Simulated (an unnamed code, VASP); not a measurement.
## TiAl in VASP and in the unnamed code

Contents of INCAR:

```
SYSTEM = TiAl
  PREC = Accurate
  ENCUT = 600
  EDIFF = 1E-6
  ISMEAR = 0
  SIGMA = 0.1
  LREAL = .FALSE.
  LASPH = .TRUE.
  NELM = 100
  ALGO = Normal
  ISIF = 3
  LWAVE = .FALSE.
  LCHARG = .FALSE.
  GGA = PE
  IBRION = 2
  NSW = 90
  EDIFFG = -0.04
```

Contents of KPOINTS:

```
Automatic mesh
0
G
  6 6 6
  0 0 0
```

POSCAR

```
TiAl
1.0
    0.0000000000      2.5709706797      2.5709706797
    2.5709706797      0.0000000000      2.5709706797
    2.5709706797      2.5709706797      0.0000000000
Ti Al
1 1
Direct
    0.0000000000      0.0000000000      0.0000000000
    0.7500000000      0.7500000000      0.7500000000
```

Input for the unnamed code:

```yaml
crystal:
  lattice:
    - [0.0, 2.5709706797, 2.5709706797]
    - [2.5709706797, 0.0, 2.5709706797]
    - [2.5709706797, 2.5709706797, 0.0]
  atoms:
    - { symbol: Ti, position: [0.0, 0.0, 0.0] }
    - { symbol: Al, position: [0.75, 0.75, 0.75] }
basis:
  ecutwfc: 420
kpoints:
  mp_grid: { grid: [6, 6, 6] }
hamiltonian:
  xc: pbe
scf:
  occupations: { method: gaussian, width: 0.1 }
  lower_state_search: "off"
output:
  forces: true
  stress: true
  eigenvalues: true
relax:
  adjacent_minimum: "off"
  f_tol: 0.04
  max_steps: 70
  cell: { stress_tol: 0.4 }
```

Alike in both runs: task relaxation of cell and atoms; functional PBE; k mesh 6 × 6 × 6; occupations gaussian, width 0.1 eV; no spin polarisation.

|  | VASP | unnamed code |
| --- | --- | --- |
| version | VASP 6.6.1 | unnamed code |
| potentials or method | VASP PAW PBE potentials, release 64 (Ti_sv, Al) | scalar-relativistic, plane waves, PAW |
| plane-wave cutoff (eV) | 600 | 420 |
| valence electrons in the cell | 15 | 15 |

|  | VASP | unnamed code | unnamed code less VASP |
| --- | --- | --- | --- |
| gap on the k mesh at the Fermi level, each at its own relaxed structure (eV) | none | none | - |
| relaxed volume (Å³/atom) | 27.26 | 27.28 | +0.022 |
| relaxed length of the cell vector where the two differ most in proportion (Å) | 4.256 | 4.258 | +0.0011 |

A gap of «none» marks a metal or a gap that the smearing closes.

Noted on VASP's run: the volume moved by over 15 %.

Run times:

|  | VASP | unnamed code |
| --- | --- | --- |
| wall time | not given | 8.2 s |
| run on | 1 core | 1 thread |
| processor | AMD EPYC 7R13 (Zen 3) | Intel Xeon 6975P-C (Granite Rapids) |
| launch command | `mpirun -np 1 vasp_std > vasp.out` | `dft run input.yaml --threads 1 --pin off --max-ram 2560MiB --backend cpu --events-out ev --progress --plain --runs-dir out` |

Each time is that of a single run on a host shared with other jobs, which can slow it. The unnamed code's time covers its whole relaxation, of 9 steps. The unnamed code was a development build.
